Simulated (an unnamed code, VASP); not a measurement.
## Sn in VASP and in the unnamed code

```
Sn
1.0
    -2.30172    1.89595    1.89595
     1.89595   -2.30172    1.89595
     1.89595    1.89595   -2.30172
Sn
1
Direct
  0.00000 0.00000 0.00000
```

Alike in both runs: task single point; functional PBEsol; k mesh 24 × 24 × 24; occupations gaussian, width 0.15 eV; no spin polarisation.

|  | VASP | unnamed code |
| --- | --- | --- |
| version | VASP 6.6.1 | unnamed code |
| potentials or method | VASP PAW PBE potentials, release 64 (Sn_d) | scalar-relativistic, plane waves, PAW |
| plane-wave cutoff (eV) | 520 | 420 |
| valence electrons in the cell | 14 | 14 |

|  | VASP | unnamed code | unnamed code less VASP |
| --- | --- | --- | --- |
| gap on the k mesh at the Fermi level (eV) | none | none | - |
| pressure (GPa) | 10.6 | 10.8 | +0.17 |
| traceless stress, the component that is largest in VASP (GPa) | 14.53 | 14.59 | +0.061 |

VASP's potentials were made for PBE, not for PBEsol. A gap of «none» marks a metal or a gap that the smearing closes.

Time and hardware:

|  | VASP | unnamed code |
| --- | --- | --- |
| wall time | not given | 31 s |
| run on | 1 core | 1 thread |
| processor | Intel Xeon Platinum 8259CL (Skylake/Cascade Lake) | Arm Neoverse V1 |
| launch command | `mpirun -np 1 vasp_std > vasp.out` | `dft run input.yaml --threads 1 --pin off --max-ram 2560MiB --backend cpu --events-out ev --progress --plain --runs-dir out` |

Each run was timed once on a host shared with other jobs, which can slow it. A run may also have computed things that aren't shown. The unnamed code was a development build. These times show the scale of the cost.
